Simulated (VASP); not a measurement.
Input of a VASP 6.6.1 run:

The input INCAR:

```
SYSTEM = Be3ZnSe
  ALGO = Normal
  EDIFF = 1E-7
  EDIFFG = -0.08
  ENCUT = 600
  GGA = PE
  GGA_COMPAT = .FALSE.
  IBRION = 2
  ISIF = 3
  ISMEAR = 0
  LASPH = .TRUE.
  LCHARG = .FALSE.
  LREAL = .FALSE.
  LWAVE = .FALSE.
  NELM = 120
  NELMIN = 4
  NSW = 36
  PREC = Accurate
  SIGMA = 0.2
```

File KPOINTS:

```
k-points
0
G
  5 5 3
  0 0 0
```

POSCAR

```
Be3ZnSe
1.0
    3.8000000000      0.0000000000      0.0000000000
   -1.9000000000      3.2908965300      0.0000000000
    0.0000000000      0.0000000000      4.9000000000
Be Zn Se
3 1 1
Direct
    0.3333333300      0.6666666700      0.5500000000
    0.6666666700      0.3333333300      0.5500000000
    0.6666666700      0.3333333300      0.1000000000
    0.0000000000      0.0000000000      0.5500000000
    0.3333333300      0.6666666700      0.0000000000
```

Potentials or basis: VASP PAW PBE potentials, release 64 (Be, Zn, Se).

Command:

```sh
$ cat potpaw_PBE.64/Be/POTCAR potpaw_PBE.64/Zn/POTCAR potpaw_PBE.64/Se/POTCAR > POTCAR
$ mpirun -np 1 vasp_std > vasp.out
```

Problem. Estimate the band gap on the k mesh.

Solution. Zero (bands 12 and 13 overlap by 2.83 eV).

Problem. Estimate the relaxed cell.

Solution. a = 3.819 Å, b = 3.819 Å, c = 5.757 Å, α = 90.00°, β = 90.00°, γ = 120.00°.

Problem. Estimate the relaxed volume.

Solution. 14.55 Å³/atom.

Problem. Estimate the space group after relaxing (to 0.1 Å).

Solution. P3m1 (No. 156).

The path:
```csv
step,energy change (eV),largest force (eV/Å),pressure (GPa),volume (Å³)
1,0.0000,0.9097,13.88,61.28
2,-0.5786,0.4059,0.02,71.11
3,-0.5899,0.2983,-2.53,74.04
4,-0.5919,0.3227,-1.95,73.32
5,-0.6577,0.2824,0.10,72.37
6,-0.6632,0.2738,1.00,72.00
7,-0.6785,0.2919,0.34,72.86
8,-0.6995,0.3408,-1.27,75.00
9,-0.7122,0.3624,-0.99,74.82
10,-0.7449,0.4081,-0.30,74.26
11,-0.7751,0.3186,0.79,73.12
12,-0.7834,0.2602,0.53,73.15
13,-0.7877,0.2734,0.22,73.18
14,-0.7954,0.2442,0.06,73.25
15,-0.8092,0.1627,-0.49,73.46
16,-0.8110,0.1258,-0.72,73.56
17,-0.8134,0.0922,-0.31,73.11
18,-0.8142,0.0638,0.06,72.73
```

Caveat: the k points lie up to 0.38 Å⁻¹ apart in the final cell, too coarse for converged energies and pressures of a metal; the volume moved by over 15 % at a fixed basis, so the end points are rough; the relaxation stopped at a loose force limit of 0.08 eV/Å, so its end isn't a converged minimum.

The PBE cell relaxation behind this (5 atoms in its input) took 3.4 min of wall time on one MPI rank of Intel Xeon 8481C. The host was shared with other jobs.
